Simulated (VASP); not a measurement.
# Y (I4/mcm) in VASP: a series of runs

The runs below take Y through single point, relaxation of cell and atoms, with PBEsol.

All numbers are computed with VASP 6.6.1; they aren't measurements. Logs are shortened: lines on timing, memory, paths and dates and some standing lists are left out, and cuts for length are marked.

### 1 The cell of the first run

Symmetry: I4/mcm, No. 140, tetragonal system. The conventional cell has a = 4.786 Å, b = 4.786 Å, c = 4.609 Å, α = 90.00°, β = 90.00°, γ = 90.00°. Y (site symmetry m2m) has 11 Y at 2.47 to 2.89 Å within 3.3 Å.

### 2 Single point, PBEsol

Input file INCAR:

```
ALGO     = Normal         # electronic algorithm
EDIFF    = 1E-6           # SCF threshold, eV
ENCUT    = 520            # plane-wave cutoff, eV
GGA      = PS             # functional
ISIF     = 2              # what is computed and relaxed
ISMEAR   = -1             # smearing method
LASPH    = T              # aspherical terms in the spheres
LCHARG   = F              # write CHGCAR
LREAL    = F              # projectors in reciprocal space
LWAVE    = F              # write WAVECAR
NBANDS   = 30             # bands
NELM     = 100            # most SCF steps
PREC     = Accurate       # precision mode
SIGMA    = 0.1            # smearing width, eV
```

Input file KPOINTS:

```
k-points
0
Gamma
  12 12 12
```

Input file POSCAR:

```
Y
1.0
   -2.3930712373      2.3930712373      2.3044472829
    2.3930712373     -2.3930712373      2.3044472829
    2.3930712373      2.3930712373     -2.3044472829
Y
4
Direct
    0.8172963781      0.6827036219      0.5000000000
    0.1827036219      0.3172963781      0.5000000000
    0.3172963781      0.8172963781      0.1345927563
    0.6827036219      0.1827036219      0.8654072437
```

Potentials or basis: VASP PAW PBE potentials, release 64 (Y_sv).

The run is started by

```
cat potpaw_PBE.64/Y_sv/POTCAR > POTCAR
mpirun -np 1 vasp_std > vasp.out
```

OUTCAR:

```text
EDIFF = 1E-6
   ENCUT = 520
   GGA = PS
   ISIF = 2
   ISMEAR = -1
   LASPH = T
   LREAL = F
   NELM = 100
   PREC = Accurate

 ion  position               nearest neighbor table
   1  0.817  0.683  0.500-   2 2.47   2 2.48   2 2.48   4 2.48   3 2.48   3 2.48   4 2.48   4 2.89
                             3 2.89   4 2.89   3 2.89   2 3.50   2 3.50   3 3.81   4 3.81   3 3.81
   2  0.183  0.317  0.500-   1 2.47   1 2.48   1 2.48   4 2.48   3 2.48   3 2.48   4 2.48   4 2.89
                             3 2.89   4 2.89   3 2.89   1 3.50   1 3.50   3 3.81   4 3.81   3 3.81
   3  0.317  0.817  0.135-   4 2.47   4 2.48   4 2.48   1 2.48   2 2.48   1 2.48   2 2.48   2 2.89
                             1 2.89   1 2.89   2 2.89   4 3.50   4 3.50   1 3.81   2 3.81   2 3.81
   4  0.683  0.183  0.865-   3 2.47   3 2.48   3 2.48   1 2.48   2 2.48   1 2.48   2 2.48   1 2.89
                             2 2.89   1 2.89   2 2.89   3 3.50   3 3.50   2 3.81   1 3.81   2 3.81

  LATTYP: Found a body centered tetragonal cell.
 ALAT       =     4.7861424746
 C/A-ratio  =     0.9629664370

  Lattice vectors:

 A1 = (  -2.3930712373,   2.3930712373,   2.3044472829)
 A2 = (   2.3930712373,  -2.3930712373,   2.3044472829)
 A3 = (   2.3930712373,   2.3930712373,  -2.3044472829)

Analysis of symmetry for initial positions (statically):
=====================================================================
 Subroutine PRICEL returns:
 Original cell was already a primitive cell.

 Routine SETGRP: Setting up the symmetry group for a
 body centered tetragonal supercell.

 Subroutine GETGRP returns: Found 16 space group operations
 (whereof  8 operations were pure point group operations)
 out of a pool of 16 trial point group operations.

The static configuration has the point symmetry C_4h.
 The point group associated with its full space group is D_4h.

Analysis of symmetry for dynamics (positions and initial velocities):
=====================================================================
 Subroutine PRICEL returns:
 Original cell was already a primitive cell.

 Routine SETGRP: Setting up the symmetry group for a
 body centered tetragonal supercell.

 Subroutine GETGRP returns: Found 16 space group operations
 (whereof  8 operations were pure point group operations)
 out of a pool of 16 trial point group operations.

The dynamic configuration has the point symmetry C_4h.
 The point group associated with its full space group is D_4h.

[... 99 lines left out ...]
   LASPH  =      T    aspherical Exc in radial PAW
   ENCUT  =  520.0 eV  38.22 Ry    6.18 a.u.   7.61  7.61  7.61*2*pi/ulx,y,z
   NELM   =    100;   NELMIN=  2; NELMDL= -5     # of ELM steps
   EDIFF  = 0.1E-05   stopping-criterion for ELM
   LREAL  =      F    real-space projection
   EDIFFG = 0.1E-04   stopping-criterion for IOM
   NSW    =      0    number of steps for IOM
   IBRION =     -1    ionic relax: 0-MD 1-quasi-New 2-CG
   NFREE  =      0    steps in history (QN), initial steepest desc. (CG)
   ISIF   =      2    stress and relaxation
   ISYM   =      2    0-nonsym 1-usesym 2-fastsym
   POTIM  = 0.5000    time-step for ionic-motion
   TEBEG  =    0.0;   TEEND  =   0.0 temperature during run
   PSTRESS=    0.0 pullay stress
   NELECT =      44.0000    total number of electrons
   NUPDOWN=      -1.0000    fix difference up-down
   EMIN   =  10.00;   EMAX   =-10.00  energy-range for DOS
   EFERMI =   0.00;   METHOD = LEGACY
   ISMEAR =    -1;   SIGMA  =   0.10  broadening in eV -4-tet -1-fermi 0-gaus
   EFERMI_NEDOS =   21; number of points for ismear=-14 and -15
   IALGO  =     38    algorithm
   IMIX   =      4    mixing-type and parameters
     AMIX     =   0.40;   BMIX     =  1.00
     AMIX_MAG =   1.60;   BMIX_MAG =  1.00
  volume/ion in A,a.u.               =      13.20        89.06
  Fermi-wavevector in a.u.,A,eV,Ry     =   1.540682  2.911467 32.296169  2.373701
  Thomas-Fermi vector in A             =   2.646735
   LORBIT       =      0    0 simple, 1 ext, 2 COOP (PROOUT), +10 PAW based schemes
   GGA     = PS    functional components
   LHFCALC =     F    Hartree Fock is set to
   AEXX    =    0.0000 exact exchange contribution
   IVDW    =     0    specifies the selected vdW correction
   LEPSILON=     F    determine dielectric tensor
   LRPA    =     F    only Hartree local field effects (RPA)
 non-spin polarized calculation
  energy-cutoff  :      520.00
  volume of cell :       52.79
 maximum number of plane-waves:      1449
   NGX = 15   NGY = 15   NGZ = 15

 number of electron      44.0000001 magnetization

 Free energy of the ion-electron system (eV)
  ---------------------------------------------------
  ext. energy  EPLUGINS =         0.00000000
  ---------------------------------------------------
  free energy    TOTEN  =        -9.56214370 eV

  energy without entropy =       -9.46350938  energy(sigma->0) =       -9.51282654

 E-fermi :   9.1314     XC(G=0): -13.7974

 val. band max:        9.1215560956   @ k =   0.5000   0.3333   0.0833
 cond. band min:       9.1317293100   @ k =  -0.3333   0.1667   0.0000
 fundamental gap:      0.0101732143
 Fermi energy:         9.1314237793

 k-point     1 :       0.0000    0.0000    0.0000
  band No.  band energies     occupation
      1     -34.7348      2.00000
      2     -32.1423      2.00000
      3     -31.8561      2.00000
      4     -31.8561      2.00000
      5     -16.6500      2.00000
      6     -15.3907      2.00000
[... 781 lines left out ...]
     29      14.0731      0.00000
     30      15.1558      0.00000

 [... further k-points ...]

------------------------ aborting loop because EDIFF is reached ----------------------------------------

  FORCE on cell =-STRESS in cart. coord.  units (eV):
  Direction    XX          YY          ZZ          XY          YZ          ZX
  --------------------------------------------------------------------------------------
  -------------------------------------------------------------------------------------
  Total       45.8654181     45.8654181     45.6453052      0.0000000     -0.0000000      0.0000000
  in kB     1392.0598787   1392.0598787   1385.3792397      0.0000000     -0.0000000      0.0000000
  external PRESSURE =    1389.8329990 kB  Pullay stress =       0.0000000 kB

 VOLUME and BASIS-vectors are now :
 -----------------------------------------------------------------------------
  energy-cutoff  :      520.00
  volume of cell :       52.79
      direct lattice vectors                 reciprocal lattice vectors
    -2.393071237  2.393071237  2.304447283     0.000000000  0.208936530  0.216971767
     2.393071237 -2.393071237  2.304447283     0.208936530  0.000000000  0.216971767
     2.393071237  2.393071237 -2.304447283     0.208936530  0.208936530  0.000000000

 POSITION                                       TOTAL-FORCE (eV/Angst)
 -----------------------------------------------------------------------------------
      0.87445      1.51863      2.30445         0.001703     -0.001703     -0.000000
      1.51863      0.87445      0.00000        -0.001703      0.001703      0.000000
      1.51863     -0.87445      2.30445        -0.001703     -0.001703      0.000000
      0.87445      3.26752      0.00000         0.001703      0.001703     -0.000000
 -----------------------------------------------------------------------------------
    total drift:                                0.000000     -0.000000     -0.000000

  FREE ENERGIE OF THE ION-ELECTRON SYSTEM (eV)
  ---------------------------------------------------
  free  energy   TOTEN  =        -9.5621437017 eV

  energy  without entropy=       -9.4635093760  energy(sigma->0) =       -9.51282654
```

OSZICAR:

```text
N       E                     dE             d eps       ncg     rms          rms(c)
DAV:   1     0.278670837848E+03    0.27867E+03   -0.23386E+04  9788   0.158E+03
DAV:   2     0.112708026485E+02   -0.26740E+03   -0.25777E+03 10806   0.387E+02
DAV:   3    -0.837689296277E+01   -0.19648E+02   -0.18683E+02 15020   0.723E+01
DAV:   4    -0.978392145101E+01   -0.14070E+01   -0.13748E+01 13078   0.164E+01
DAV:   5    -0.981035183227E+01   -0.26430E-01   -0.26375E-01 13264   0.202E+00    0.104E+02
DAV:   6    -0.921256037296E+01    0.59779E+00   -0.14762E+00 15252   0.551E+00    0.590E+01
DAV:   7    -0.952542981336E+01   -0.31287E+00   -0.23445E+00 15530   0.530E+00    0.567E+00
DAV:   8    -0.956451163512E+01   -0.39082E-01   -0.24107E-01 11046   0.331E+00    0.957E-01
DAV:   9    -0.956256262276E+01    0.19490E-02   -0.14208E-02 13128   0.714E-01    0.477E-01
DAV:  10    -0.956209574208E+01    0.46688E-03   -0.37048E-03 10890   0.468E-01    0.225E-01
DAV:  11    -0.956214288979E+01   -0.47148E-04   -0.24838E-04 11560   0.111E-01    0.397E-02
DAV:  12    -0.956214403619E+01   -0.11464E-05   -0.22734E-05 12400   0.321E-02    0.119E-02
DAV:  13    -0.956214370173E+01    0.33446E-06   -0.15702E-06  8924   0.701E-03
   1 F= -.95621437E+01 E0= -.95128265E+01  d E =-.986343E-01
```

Wall time 2.4 min (1 thread of Intel Xeon 6975P-C (Granite Rapids), shared host); peak memory 0.33 GiB.

What came out:

```yaml
Free_energy: -9.5621 eV
Pressure: 139.0 GPa
Band_gap_on_the_k_mesh: zero (bands 22 and 23 overlap by 1.73 eV)
```

Forces on the atoms (eV/Å):
```
Y    0.002 -0.002  0.000
Y   -0.002  0.002  0.000
Y   -0.002 -0.002  0.000
Y    0.002  0.002  0.000
```

Stress tensor (GPa, compression positive):
```
139.21   0.00   0.00
  0.00 139.21   0.00
  0.00   0.00 138.54
```

Levels at points of the mesh, in eV from the Fermi level:
```tsv
k point	band 19	band 20	band 21	band 22	band 23	band 24	band 25	band 26
(0.00, 0.00, 0.00)	-3.51	-2.68	-0.70	-0.70	-0.11	0.98	3.81	4.17
(0.50, 0.00, 0.00)	-2.73	-2.73	-0.92	-0.92	0.42	0.42	1.40	1.40
(0.50, 0.50, 0.00)	-2.14	-1.67	-1.11	-0.58	-0.15	0.52	0.61	1.73
(0.50, 0.50, 0.50)	-2.07	-0.38	-0.38	-0.23	-0.17	1.44	1.45	1.45
```

Caveat: the cell stands under pressure; the PAW data sets were made with another functional, which shifts forces and pressure a little.

### 3 Relaxation of cell and atoms, PBEsol, target pressure 138 GPa, at which the enthalpy is minimised

Input file INCAR:

```
SYSTEM = Y
  PREC = Accurate
  ENCUT = 600
  EDIFF = 1E-6
  ISMEAR = -1
  SIGMA = 0.1
  LREAL = .FALSE.
  LASPH = .TRUE.
  NELM = 100
  ALGO = Normal
  ISIF = 3
  LWAVE = .FALSE.
  LCHARG = .FALSE.
  GGA = PS
  IBRION = 2
  NSW = 80
  EDIFFG = -0.002
  PSTRESS = 1380.0
```

Input file KPOINTS:

```
regular mesh
0
G
  12 12 12
  0 0 0
```

Input file POSCAR:

```
Y
1.0
   -2.4032100828      2.4032100828      2.2813808880
    2.4032100828     -2.4032100828      2.2813808880
    2.4032100828      2.4032100828     -2.2813808880
Y
4
Direct
    0.8188155509      0.6811844491      0.5000000000
    0.1811844491      0.3188155509      0.5000000000
    0.3188155509      0.8188155509      0.1376311019
    0.6811844491      0.1811844491      0.8623688981
```

Potentials or basis: VASP PAW PBE potentials, release 64 (Y_sv).

The run is started by

```
cat potpaw_PBE.64/Y_sv/POTCAR > POTCAR
mpirun -np 1 vasp_std > vasp.out
```

Run time: 13 min. Hardware: 1 thread of Intel Xeon 6975P-C (Granite Rapids), shared host; peak memory 0.4 GiB.

Results (log left out):

- Free energy: -9.6725 eV
- Relaxed volume: 13.23 Å³/atom
- Relaxed cell: a = 4.098 Å, b = 4.098 Å, c = 4.098 Å, α = 108.38°, β = 108.38°, γ = 111.67°
- Space group after relaxing (to 0.1 Å): I4/mcm (No. 140)
- Energy change on relaxing (the run minimises the enthalpy): -47.2 meV/atom
- Ionic steps: 9
- Pressure after relaxing: 138.0 GPa
- Band gap on the k mesh: zero (bands 22 and 23 overlap by 1.74 eV)

The path:
| step | energy change (eV) | largest force (eV/Å) | pressure (GPa) | volume (Å³) |
| --- | --- | --- | --- | --- |
| 1 | 0.0000 | 0.1602 | 139.78 | 52.70 |
| 2 | -0.9532 | 0.0385 | 131.06 | 53.83 |
| 3 | -0.2969 | 0.1217 | 137.04 | 53.04 |
| 4 | -0.1925 | 0.0005 | 137.98 | 52.92 |
| 5 | -0.1900 | 0.0020 | 137.98 | 52.92 |
| 6 | -0.1827 | 0.0010 | 138.05 | 52.91 |
| 7 | -0.1852 | 0.0001 | 138.03 | 52.91 |
| 8 | -0.1908 | 0.0021 | 137.98 | 52.92 |
| 9 | -0.1887 | 0.0013 | 137.99 | 52.91 |

Final structure:
```cif
data_structure
_symmetry_space_group_name_H-M 'P 1'
_symmetry_Int_Tables_number 1
_cell_length_a 4.0979
_cell_length_b 4.0979
_cell_length_c 4.0979
_cell_angle_alpha 108.384
_cell_angle_beta 108.384
_cell_angle_gamma 111.669
_cell_volume 52.91
loop_
_atom_site_label
_atom_site_type_symbol
_atom_site_fract_x
_atom_site_fract_y
_atom_site_fract_z
_atom_site_occupancy
Y1 Y 0.81732 0.68268 0.50000 1
Y2 Y 0.18268 0.31732 0.50000 1
Y3 Y 0.31732 0.81732 0.13463 1
Y4 Y 0.68268 0.18268 0.86537 1
```

Levels at points of the mesh, in eV from the Fermi level:
| k point | band 19 | band 20 | band 21 | band 22 | band 23 | band 24 | band 25 | band 26 |
| --- | --- | --- | --- | --- | --- | --- | --- | --- |
| (0.00, 0.00, 0.00) | -3.47 | -2.66 | -0.71 | -0.71 | -0.09 | 0.98 | 3.80 | 4.21 |
| (0.50, 0.00, 0.00) | -2.72 | -2.72 | -0.93 | -0.93 | 0.44 | 0.44 | 1.39 | 1.39 |
| (0.50, 0.50, 0.00) | -2.13 | -1.65 | -1.12 | -0.59 | -0.14 | 0.54 | 0.63 | 1.75 |
| (0.50, 0.50, 0.50) | -2.06 | -0.39 | -0.39 | -0.24 | -0.15 | 1.45 | 1.47 | 1.47 |

Caveat: the cell is relaxed towards a set pressure, so the run minimises the enthalpy, not the energy; the PAW data sets were made with another functional, which shifts forces and pressure a little.

### 4 Single point, PBEsol

Input file INCAR:

```
SYSTEM = Y
ALGO = Normal
EDIFF = 1E-6
ENCUT = 520
GGA = PS
ISIF = 2
ISMEAR = -1
LASPH = .True.
LCHARG = .False.
LREAL = .False.
LWAVE = .False.
NBANDS = 30
NELM = 100
PREC = Accurate
SIGMA = 0.1
```

Input file KPOINTS:

```
k-points
0
Gamma
  12 12 12
  0 0 0
```

Input file POSCAR:

```
Y
1.0
   -2.3930712373      2.3930712373      2.3044472829
    2.3930712373     -2.3930712373      2.3044472829
    2.3930712373      2.3930712373     -2.3044472829
Y
4
Direct
    0.8172963781      0.6827036219      0.5000000000
    0.1827036219      0.3172963781      0.5000000000
    0.3172963781      0.8172963781      0.1345927563
    0.6827036219      0.1827036219      0.8654072437
```

Potentials or basis: VASP PAW PBE potentials, release 64 (Y_sv).

The run is started by

```
cat potpaw_PBE.64/Y_sv/POTCAR > POTCAR
mpirun -np 1 vasp_std > vasp.out
```

OUTCAR:

```text
SYSTEM = Y
   EDIFF = 1E-6
   ENCUT = 520
   GGA = PS
   ISIF = 2
   ISMEAR = -1
   LASPH = .True.
   LREAL = .False.
   NELM = 100
   PREC = Accurate

 ion  position               nearest neighbor table
   1  0.817  0.683  0.500-   2 2.47   2 2.48   2 2.48   4 2.48   3 2.48   3 2.48   4 2.48   4 2.89
                             3 2.89   4 2.89   3 2.89   2 3.50   2 3.50   3 3.81   4 3.81   3 3.81
   2  0.183  0.317  0.500-   1 2.47   1 2.48   1 2.48   4 2.48   3 2.48   3 2.48   4 2.48   4 2.89
                             3 2.89   4 2.89   3 2.89   1 3.50   1 3.50   3 3.81   4 3.81   3 3.81
[... 1000 lines left out ...]
  -------------------------------------------------------------------------------------
  Total       45.8654181     45.8654181     45.6453052      0.0000000     -0.0000000      0.0000000
  in kB     1392.0598787   1392.0598787   1385.3792397      0.0000000     -0.0000000      0.0000000
  external PRESSURE =    1389.8329990 kB  Pullay stress =       0.0000000 kB

 VOLUME and BASIS-vectors are now :
 -----------------------------------------------------------------------------
  energy-cutoff  :      520.00
  volume of cell :       52.79
      direct lattice vectors                 reciprocal lattice vectors
    -2.393071237  2.393071237  2.304447283     0.000000000  0.208936530  0.216971767
     2.393071237 -2.393071237  2.304447283     0.208936530  0.000000000  0.216971767
     2.393071237  2.393071237 -2.304447283     0.208936530  0.208936530  0.000000000

 POSITION                                       TOTAL-FORCE (eV/Angst)
 -----------------------------------------------------------------------------------
      0.87445      1.51863      2.30445         0.001703     -0.001703     -0.000000
      1.51863      0.87445      0.00000        -0.001703      0.001703      0.000000
      1.51863     -0.87445      2.30445        -0.001703     -0.001703      0.000000
      0.87445      3.26752      0.00000         0.001703      0.001703     -0.000000
 -----------------------------------------------------------------------------------
    total drift:                                0.000000     -0.000000     -0.000000

  FREE ENERGIE OF THE ION-ELECTRON SYSTEM (eV)
  ---------------------------------------------------
  free  energy   TOTEN  =        -9.5621437017 eV

  energy  without entropy=       -9.4635093760  energy(sigma->0) =       -9.51282654
```

OSZICAR:

```text
N       E                     dE             d eps       ncg     rms          rms(c)
DAV:   1     0.278670837848E+03    0.27867E+03   -0.23386E+04  9788   0.158E+03
DAV:   2     0.112708026485E+02   -0.26740E+03   -0.25777E+03 10806   0.387E+02
DAV:   3    -0.837689296277E+01   -0.19648E+02   -0.18683E+02 15020   0.723E+01
DAV:   4    -0.978392145101E+01   -0.14070E+01   -0.13748E+01 13078   0.164E+01
DAV:   5    -0.981035183227E+01   -0.26430E-01   -0.26375E-01 13264   0.202E+00    0.104E+02
DAV:   6    -0.921256037296E+01    0.59779E+00   -0.14762E+00 15252   0.551E+00    0.590E+01
DAV:   7    -0.952542981336E+01   -0.31287E+00   -0.23445E+00 15530   0.530E+00    0.567E+00
DAV:   8    -0.956451163512E+01   -0.39082E-01   -0.24107E-01 11046   0.331E+00    0.957E-01
DAV:   9    -0.956256262276E+01    0.19490E-02   -0.14208E-02 13128   0.714E-01    0.477E-01
DAV:  10    -0.956209574208E+01    0.46688E-03   -0.37048E-03 10890   0.468E-01    0.225E-01
DAV:  11    -0.956214288979E+01   -0.47148E-04   -0.24838E-04 11560   0.111E-01    0.397E-02
DAV:  12    -0.956214403619E+01   -0.11464E-05   -0.22734E-05 12400   0.321E-02    0.119E-02
DAV:  13    -0.956214370173E+01    0.33446E-06   -0.15702E-06  8924   0.701E-03
   1 F= -.95621437E+01 E0= -.95128265E+01  d E =-.986343E-01
```

stdout:

```text
POSCAR found type information on POSCAR Y
 POSCAR found :  1 types and       4 ions
 scaLAPACK will be used
 -----------------------------------------------------------------------------
|                                                                             |
|                                                                             |
|     You enforced a specific xc type in the INCAR file but a different       |
|     I HOPE YOU KNOW WHAT YOU ARE DOING!                                     |
|                                                                             |
 -----------------------------------------------------------------------------

 LDA part: xc-table for (Slater+PW92), standard interpolation
 POSCAR, INCAR and KPOINTS ok, starting setup
 FFT: planning ... GRIDC
 FFT: planning ... GRID_SOFT
 FFT: planning ... GRID
 WAVECAR not read
 entering main loop
```

Run time: 2.5 min. Hardware: 1 thread of Intel Xeon 6975P-C (Granite Rapids), shared host; peak memory 0.33 GiB.

What came out:

```
Free energy            : -9.5621 eV
Pressure               : 139.0 GPa
Band gap on the k mesh : zero (bands 22 and 23 overlap by 1.73 eV)
```

Forces on the atoms (eV/Å):
```
Y    0.002 -0.002  0.000
Y   -0.002  0.002  0.000
Y   -0.002 -0.002  0.000
Y    0.002  0.002  0.000
```

Caveat: the cell stands under pressure; the PAW data sets were made with another functional, which shifts forces and pressure a little.
